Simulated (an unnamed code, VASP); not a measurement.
**One calculation of Zr5N2, two programs**

```
CELL_PARAMETERS angstrom
3.27016 0.00000 0.00000
-1.63508 2.83204 0.00000
0.00000 0.00000 13.20622
ATOMIC_POSITIONS crystal
Zr 0.66667 0.33333 0.79712
Zr 0.33333 0.66667 0.60510
Zr 0.33333 0.66667 0.20288
Zr 0.66667 0.33333 0.39490
Zr 0.00000 0.00000 0.00000
N 0.00000 0.00000 0.69786
N 0.00000 0.00000 0.30214
```

Alike in both runs: functional PBE; k mesh 6 × 6 × 2; occupations gaussian, width 0.2 eV; no spin polarisation.

The unnamed code relaxed the structure, and its values are those at the end. VASP's run is a single point on that final structure, the one shown.

|  | VASP | unnamed code |
| --- | --- | --- |
| version | VASP 6.6.1 | unnamed code |
| potentials or method | VASP PAW PBE potentials, release 64 (Zr_sv, N) | scalar-relativistic, plane waves, PAW |
| plane-wave cutoff (eV) | 520 | 420 |
| valence electrons in the cell | 70 | 70 |

```csv
,VASP,unnamed code,unnamed code less VASP
gap on the k mesh at the Fermi level (eV),none,none,-
pressure (GPa),0.1,0.0,-0.12
rms of the force components (eV/Å),0.016,0.022,+0.0068
```

A gap of «none» marks a metal or a gap that the smearing closes.

The k mesh is coarse, so the values compare programs but aren't converged.

Time and hardware:

|  | unnamed code | VASP |
| --- | --- | --- |
| wall time | 16 s | not given |
| run on | 1 thread | 1 core |
| processor | Intel Xeon 6975P-C (Granite Rapids) | Intel Xeon 6975P-C (Granite Rapids) |
| launch command | `dft run input.yaml --threads 1 --pin off --max-ram 2560MiB --backend cpu --events-out ev --progress --plain --runs-dir out` | `mpirun -np 1 vasp_std > vasp.out` |

Each time is that of a single run on a shared host, so it is rough. The unnamed code's time covers its whole relaxation, of 5 steps. The unnamed code was a development build. These times show the scale of the cost.
